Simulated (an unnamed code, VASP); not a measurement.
## One calculation of Mn, two programs

File POSCAR:

```
Mn
1.0
    3.0605854892      0.0000000000      0.0000000000
    0.0000000000      3.0605854892      0.0000000000
    0.0000000000      0.0000000000      3.0605854892
Mn
2
Direct
    0.0000000000      0.0000000000      0.0000000000
    0.5000000000      0.5000000000      0.5000000000
```

File INCAR.step1:

```
SYSTEM = Mn
ALGO = Normal
EDIFF = 1E-4
ENCUT = 520
GGA = PE
ISMEAR = -1
ISPIN = 2
LASPH = .TRUE.
LCHARG = .FALSE.
LMAXMIX = 4
LREAL = .FALSE.
LWAVE = .TRUE.
MAGMOM = 3.833 -3.833
NBANDS = 24
NELM = 150
PREC = Accurate
SIGMA = 0.05
```

File INCAR.step2:

```
SYSTEM = Mn
ALGO = Normal
EDIFF = 1E-6
ENCUT = 520
ISIF = 2
ISMEAR = -1
ISPIN = 2
ISTART = 1
LASPH = .TRUE.
LCHARG = .TRUE.
LELF = .TRUE.
LMAXMIX = 4
LMIXTAU = .TRUE.
LORBIT = 11
LREAL = .FALSE.
LVHAR = .TRUE.
LWAVE = .FALSE.
MAGMOM = 3.833 -3.833
METAGGA = R2SCAN
NBANDS = 24
NELM = 150
PREC = Accurate
SIGMA = 0.05
```

The input KPOINTS:

```
k-points
0
G
  11 11 11
  0 0 0
```

Input for the unnamed code:

```yaml
crystal:
  lattice:
    - [3.0605854892, 0.0, 0.0]
    - [0.0, 3.0605854892, 0.0]
    - [0.0, 0.0, 3.0605854892]
  atoms:
    - { symbol: Mn, position: [0.0, 0.0, 0.0], spin: 3.833 }
    - { symbol: Mn, position: [0.5, 0.5, 0.5], spin: -3.833 }
hamiltonian:
  xc: r2scan
  pseudopotentials:
    kind: paw
    paw:
      Mn: "pseudopotentials/Mn.paw"
basis:
  ecutwfc: 500
  fft_grid_basis: typed
kpoints:
  mp_grid: { grid: [11, 11, 11], shift: [0, 0, 0] }
magnetization:
  spin_polarized: true
scf:
  occupations: { method: fermi_dirac, width: 0.05 }
  lower_state_search: "off"
output:
  stress: true
```

Alike in both runs: task single point; functional r2SCAN; k mesh 11 × 11 × 11; occupations fermi-dirac, width 0.05 eV; collinear spin.

|  | VASP | unnamed code |
| --- | --- | --- |
| version | VASP 6.6.1 | unnamed code |
| potentials or method | VASP PAW PBE potentials, release 64 (Mn_pv) | plane waves (500 eV) with PAW, scalar-relativistic |
| plane-wave cutoff (eV) | 520 | 500 |
| valence electrons in the cell | 26 | 30 |

|  | VASP | unnamed code | unnamed code less VASP |
| --- | --- | --- | --- |
| pressure (GPa) | 3.7 | 3.6 | -0.13 |
| net moment per atom (μB) | 0.00 | 0.00 | 0.000 |
| size of the moment on the site where the two differ most (μB) | 3.78 | 3.74 | -0.036 |

VASP's potentials were made for PBE, not for r2SCAN. Site moments also hang on the region over which each program counts them. VASP's potentials hold 26 valence electrons a cell and the unnamed code's 30, so a difference there can come from the potentials and not from the codes. The unnamed code's warnings: stability check not made.

Cost of the runs:

- unnamed code: 8.4 s of wall time on 1 thread of an Intel Xeon Platinum 8259CL (Skylake/Cascade Lake), started by `dft run input.yaml --threads 1 --pin off --max-ram 3584MiB --backend cpu --events-out ev --progress --plain --runs-dir out`.

Each run was timed once on a host shared with other jobs, which can slow it. A time includes anything else that the run computed. The unnamed code was a development build. These times show the scale of the cost.
